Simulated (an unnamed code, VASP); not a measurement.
# Two plane-wave programs on MoS2

The input POSCAR:

```
MoS2
1.0
    3.1730199293      0.0000000000      0.0000000000
   -1.5865099647      2.7479158655      0.0000000000
    0.0000000000      0.0000000000     12.5602549188
Mo S
2 4
Direct
    0.3333333333      0.6666666667      0.2500000000
    0.6666666667      0.3333333333      0.7500000000
    0.6666666667      0.3333333333      0.3739352906
    0.6666666667      0.3333333333      0.1260647094
    0.3333333333      0.6666666667      0.8739352906
    0.3333333333      0.6666666667      0.6260647094
```

Contents of INCAR.step1:

```
SYSTEM = MoS2
PREC = Accurate
ENCUT = 520
ISMEAR = 0
SIGMA = 0.01
LREAL = .False.
LASPH = .True.
NELM = 80
NBANDS = 35
GGA = PE
ALGO = Normal
EDIFF = 1E-4
LWAVE = .True.
LCHARG = .False.
```

The input INCAR.step2:

```
SYSTEM = MoS2
PREC = Accurate
ENCUT = 520
EDIFF = 1E-6
ISMEAR = 0
SIGMA = 0.01
LREAL = .False.
LASPH = .True.
NELM = 80
ALGO = Normal
ISIF = 2
LWAVE = .False.
LCHARG = .False.
METAGGA = R2SCAN
LMIXTAU = .True.
NBANDS = 35
ISTART = 1
```

Contents of KPOINTS:

```
Automatic mesh
0
Gamma
  12 12 2
  0 0 0
```

Input for the unnamed code:

```yaml
crystal:
  lattice:
    - [3.1730199293, 0.0, 0.0]
    - [-1.5865099647, 2.7479158655, 0.0]
    - [0.0, 0.0, 12.5602549188]
  atoms:
    - { symbol: Mo, position: [0.3333333333, 0.6666666667, 0.25] }
    - { symbol: Mo, position: [0.6666666667, 0.3333333333, 0.75] }
    - { symbol: S, position: [0.6666666667, 0.3333333333, 0.3739352906] }
    - { symbol: S, position: [0.6666666667, 0.3333333333, 0.1260647094] }
    - { symbol: S, position: [0.3333333333, 0.6666666667, 0.8739352906] }
    - { symbol: S, position: [0.3333333333, 0.6666666667, 0.6260647094] }
kpoints:
  mp_grid: { grid: [12, 12, 2] }
  band_path:
    path:
      - [0.0, 0.0, 0.0]
      - [0.5, 0.0, 0.0]
      - [0.3333333333, 0.3333333333, 0.0]
      - [0.0, 0.0, 0.5]
      - [0.5, 0.0, 0.5]
      - [0.3333333333, 0.3333333333, 0.5]
      - [0.177083, 0.177083, 0.0]
    npoints: 1
hamiltonian:
  xc: r2scan
scf:
  occupations: { method: fixed }
  n_extra_bands: 5
output:
  forces: true
  stress: true
  eigenvalues: true
```

Change from the starting cell: uniaxial_z strain +1.0%.

Alike in both runs: task single point; functional r2SCAN; k mesh 12 × 12 × 2; no spin polarisation.

|  | VASP | unnamed code |
| --- | --- | --- |
| version | VASP 6.6.1 | unnamed code |
| potentials or method | VASP PAW PBE potentials, release 64 (Mo_sv, S) | plane waves, PAW |
| plane-wave cutoff (eV) | 520 | 500 |
| occupations | gaussian, width 0.01 eV | fixed |
| valence electrons in the cell | 52 | 52 |

The unnamed code gave:

- gap on the k mesh at the Fermi level (eV): 1.10
- pressure (GPa): 0.9
- traceless stress, the component that is largest in VASP (GPa): -0.33
- rms of the force components (eV/Å): 0.025

Estimate VASP's values.

gap on the k mesh at the Fermi level (eV): 1.11; pressure (GPa): 1.0; traceless stress, the component that is largest in VASP (GPa): -0.39; rms of the force components (eV/Å): 0.023.

VASP's potentials were made for PBE, not for r2SCAN. Atom by atom the forces differ by 0.002 eV/Å (rms over components).

How long it took:

|  | unnamed code | VASP |
| --- | --- | --- |
| wall time | 6.4 s | not given |
| run on | 2 threads | 1 core |
| processor | AMD EPYC 7R13 (Zen 3) | AMD EPYC 7R43 (Zen 3) |
| launch command | `dft run input.yaml --threads 2 --pin off --max-ram 20275MiB --backend cpu --events-out ev --progress --plain --runs-dir out` | `mpirun -np 1 vasp_std > vasp.out` |

Each time is that of a single run on a host shared with other jobs, which can slow it. A time includes anything else that the run computed. The unnamed code was a development build. These times show the scale of the cost.
